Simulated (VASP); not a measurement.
Set up this calculation in VASP 6.6.1, as the native input.

* Task: single point
* Functional: PBE
* Potentials or basis: VASP PAW PBE potentials, release 64 (Tl_d, S, La)
* Cutoff: 520 eV
* k mesh: 2 × 2 × 2
* Occupations: fermi-dirac, width 0.19 eV
* Spin: no spin polarisation
* Dipole correction: no
* Further INCAR settings: LREAL = Auto; ALGO = Normal; EDIFF = 1e-06; NBANDS = 86

The structure of LaTlS2 lies in POSCAR:

```
LaTlS2
1.0
    8.5636852803      0.0000000000      0.0000000000
    0.0000000000      8.5636852803      0.0000000000
    0.0000000000      0.0000000000      5.9412961672
Tl S La
4 8 4
Direct
   -0.0030708742      0.0004415155      0.0059887605
    0.0001557741      0.5140952587     -0.0074729485
    0.5187542343     -0.0041851141      0.0020024250
    0.5104728697      0.4877714282     -0.0145680332
   -0.0270853018      0.0031937185      0.5570372031
    0.2490076328      0.2397263483      0.0368730987
   -0.0459983041      0.4825891967      0.5010827463
    0.2198678417      0.7396571444     -0.0174790142
    0.5197048764      0.0389068478      0.5565405102
    0.7444713101      0.2639217727     -0.0603095671
    0.5058827897      0.5015071035      0.4489804792
    0.7246609137      0.7771237244     -0.0031077394
    0.2626445188      0.2366824485      0.4905852053
    0.2502155240      0.7476675976      0.5198380813
    0.7390898653      0.2482675309      0.5039854799
    0.7346059312      0.7593825307      0.5017354658
```

The input as run:

INCAR

```
ALGO = Normal
EDIFF = 1E-6
ENCUT = 520
GGA = PE
ISIF = 2
ISMEAR = -1
LASPH = T
LCHARG = T
LELF = T
LREAL = Auto
LVHAR = T
LWAVE = F
NBANDS = 86
NELM = 60
PREC = Accurate
SIGMA = 0.19
```

KPOINTS

```
k-points
0
Gamma
  2 2 2
```

Potentials or basis: VASP PAW PBE potentials, release 64 (Tl_d, S, La).

Launch:

```sh
$ cat potpaw_PBE.64/Tl_d/POTCAR potpaw_PBE.64/S/POTCAR potpaw_PBE.64/La/POTCAR > POTCAR
$ mpirun -np 1 vasp_std > vasp.out
```

It gave:

* Pressure: 3.4 GPa
* Largest force: 2.713 eV/Å
* Band gap on the k mesh: zero (bands 72 and 73 overlap by 0.11 eV)

Caveat: the k points lie up to 0.53 Å⁻¹ apart; spin-orbit coupling is left out, which moves the levels of the heavy elements; forces of over 1 eV/Å act on the atoms, so gaps and moduli don't describe the material at rest.

It took 9.5 min on 1 thread of Intel(R) Xeon(R) 6975P-C (Granite Rapids) (shared host), peak memory 0.57 GiB.
